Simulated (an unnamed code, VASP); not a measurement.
**Two plane-wave programs on HfO2**

The input POSCAR:

```
HfO2
1.0
   -0.1753924679      2.4802489664      2.4802489664
    2.4802489664     -0.1753924679      2.4802489664
    2.4802489664      2.4802489664     -0.1753924679
Hf O
1 2
Direct
    0.0000000000      0.0000000000      0.0000000000
    0.2558979273      0.2558979273      0.2558979273
    0.7441020727      0.7441020727      0.7441020727
```

File INCAR.step1:

```
ALGO     = Normal         # electronic algorithm
EDIFF    = 1E-5           # SCF threshold, eV
ENCUT    = 520            # plane-wave cutoff, eV
GGA      = PE             # functional
ISIF     = 2              # what is computed and relaxed
ISMEAR   = 0              # smearing method
KPAR     = 4            
LASPH    = T              # aspherical terms in the spheres
LCHARG   = F              # write CHGCAR
LREAL    = F              # projectors in reciprocal space
LWAVE    = T              # write WAVECAR
NBANDS   = 18             # bands
NELM     = 60             # most SCF steps
PREC     = Accurate       # precision mode
SIGMA    = 0.01           # smearing width, eV
```

File INCAR.step2:

```
ALGO     = Normal         # electronic algorithm
EDIFF    = 1E-7           # SCF threshold, eV
ENCUT    = 520            # plane-wave cutoff, eV
GGA      = PE             # functional
HFSCREEN = 0.2079         # screening, 1/A
ISIF     = 2              # what is computed and relaxed
ISMEAR   = 0              # smearing method
ISTART   = 1            
KPAR     = 4            
LASPH    = T              # aspherical terms in the spheres
LCHARG   = F              # write CHGCAR
LHFCALC  = T              # exact exchange
LREAL    = F              # projectors in reciprocal space
LWAVE    = F              # write WAVECAR
NBANDS   = 18             # bands
NELM     = 60             # most SCF steps
PREC     = Accurate       # precision mode
PRECFOCK = Normal       
SIGMA    = 0.01           # smearing width, eV
```

The input KPOINTS:

```
k-points
0
Gamma
  6 6 6
```

Input for the unnamed code:

```yaml
crystal:
  lattice:
    - [-0.1753924679, 2.4802489664, 2.4802489664]
    - [2.4802489664, -0.1753924679, 2.4802489664]
    - [2.4802489664, 2.4802489664, -0.1753924679]
  atoms:
    - { symbol: Hf, position: [0.0, 0.0, 0.0] }
    - { symbol: O, position: [0.2558979273, 0.2558979273, 0.2558979273] }
    - { symbol: O, position: [0.7441020727, 0.7441020727, 0.7441020727] }
kpoints:
  mp_grid: { grid: [6, 6, 6] }
  band_path:
    path:
      - [0.0, 0.0, 0.0]
      - [0.5, 0.0, 0.5]
      - [0.625, 0.25, 0.625]
      - [0.375, 0.375, 0.75]
      - [0.5, 0.5, 0.5]
      - [0.5, 0.25, 0.75]
    npoints: 1
hamiltonian:
  xc: hse06
scf:
  occupations: { method: fixed }
  n_extra_bands: 4
output:
  forces: true
  stress: true
  eigenvalues: true
```

Change from the starting cell: epitaxial_111 strain +5.0%.

Alike in both runs: task single point; functional HSE06; k mesh 6 × 6 × 6; no spin polarisation.

|  | VASP | unnamed code |
| --- | --- | --- |
| version | VASP 6.6.1 | unnamed code |
| potentials or method | VASP PAW PBE potentials, release 64 (Hf_pv, O) | plane waves, PAW |
| plane-wave cutoff (eV) | 520 | 420 |
| occupations | gaussian, width 0.01 eV | fixed |
| valence electrons in the cell | 22 | 38 |

|  | VASP | unnamed code | unnamed code less VASP |
| --- | --- | --- | --- |
| gap on the k mesh at the Fermi level (eV) | 5.31 | 5.36 | +0.054 |
| pressure (GPa) | -14.1 | -9.8 | +4.35 |
| traceless stress, the component that is largest in VASP (GPa) | 4.58 | 4.89 | +0.305 |
| rms of the force components (eV/Å) | 0.047 | 0.011 | -0.0357 |

Atom by atom the forces differ by 0.036 eV/Å (rms over components). VASP's potentials hold 22 valence electrons a cell and the unnamed code's 38, so a difference there can come from the potentials and not from the codes. The unnamed code's warnings: stress exchange threshold loose, stress scf threshold loose.

Spin-orbit coupling is off throughout.

Cost of the runs:

|  | unnamed code | VASP |
| --- | --- | --- |
| wall time | 122 s | not given |
| run on | 2 threads | 4 cores (one MPI rank each) |
| processor | not recorded | virtual AMD Turin |
| launch command | `dft run input.yaml --threads 2 --pin off --max-ram 2211MiB --backend cpu --events-out ev --progress --plain --runs-dir out` | `mpirun -np 4 vasp_std > vasp.out` |

Each run was timed once on a host shared with other jobs, which can slow it. A run may also have computed things that aren't shown. The unnamed code was a development build. These times show the scale of the cost.
